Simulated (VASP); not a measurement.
K2TeBr6, 9 atoms in the cell. Symmetry: Fm-3m, No. 225, cubic system. Conventional cell: a = 10.834 Å, b = 10.834 Å, c = 10.834 Å, α = 90.00°, β = 90.00°, γ = 90.00°. K (site symmetry -43m) has 12 Br at 3.83 Å and 4 Te at 4.69 Å within 5.0 Å. Within 3.6 Å of Te (site symmetry m-3m) lie 6 Br at 2.71 Å. Br (site symmetry 4mm) has 1 Te at 2.71 Å within 3.6 Å. 

```yaml
Program: VASP 6.6.1
Task: single point
Functional: r2SCAN
Potentials_or_basis: VASP PAW PBE potentials, release 64 (K_sv, Te, Br)
Cutoff: 520 eV
k_mesh: 6 × 6 × 6
Occupations: fermi-dirac, width 0.02 eV
Spin: no spin polarisation
Dipole_correction: no
Further_INCAR_settings: ALGO = Normal; EDIFF = 1e-07; NBANDS = 43
```

Potentials or basis: VASP PAW PBE potentials, release 64 (K_sv, Te, Br).

Run with:

```bash
$ cat potpaw_PBE.64/K_sv/POTCAR potpaw_PBE.64/Te/POTCAR potpaw_PBE.64/Br/POTCAR > POTCAR
$ cp INCAR.step1 INCAR
$ mpirun -np 1 vasp_std > vasp.out
$ cp INCAR.step2 INCAR
$ mpirun -np 1 vasp_std > vasp.out
```

Hardware: 1 thread of Intel Xeon 8481C, with other jobs on the host.

Question: Estimate the wall time of this run.

Answer: Wall time 13 min on 1 thread of Intel Xeon 8481C (shared host), peak memory 0.68 GiB. Counts: k points 16.
